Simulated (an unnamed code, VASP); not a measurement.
## AlRu in VASP and in the unnamed code

```
Al Ru
1.0
     3.00370    0.00000    0.00000
     0.00000    3.00370    0.00000
     0.00000    0.00000    3.00370
Al Ru
1 1
Direct
  0.00000 0.00000 0.00000
  0.50000 0.50000 0.50000
```

Alike in both runs: functional PBE; k mesh 6 × 6 × 6; occupations gaussian, width 0.1 eV; no spin polarisation.

The unnamed code relaxed the structure, and its values are those at the end. VASP's run is a single point on that final structure, the one shown.

|  | VASP | unnamed code |
| --- | --- | --- |
| version | VASP 6.6.1 | unnamed code |
| potentials or method | VASP PAW PBE potentials, release 64 (Al, Ru_pv) | scalar-relativistic, plane waves, PAW |
| plane-wave cutoff (eV) | 500 | 420 |
| valence electrons in the cell | 17 | 19 |

|  | VASP | unnamed code | unnamed code less VASP |
| --- | --- | --- | --- |
| gap on the k mesh at the Fermi level (eV) | none | none | - |
| pressure (GPa) | -0.1 | 0.0 | +0.04 |

A gap of «none» marks a metal or a gap that the smearing closes. VASP's potentials hold 17 valence electrons a cell and the unnamed code's 19, so a difference there can come from the potentials and not from the codes.

Time and hardware:

|  | VASP | unnamed code |
| --- | --- | --- |
| wall time | not given | 3.6 s |
| run on | 1 core | 1 thread |
| processor | Intel Xeon Platinum 8259CL (Skylake/Cascade Lake) | Intel Xeon Platinum 8488C (Sapphire Rapids) |
| launch command | `mpirun -np 1 vasp_std > vasp.out` | `dft run input.yaml --threads 1 --pin off --max-ram 2048MiB --backend cpu --events-out ev --progress --plain --runs-dir out` |

Each time is that of a single run on a host shared with other jobs, which can slow it. The unnamed code's time covers its whole relaxation, of 4 steps. The unnamed code was a development build.
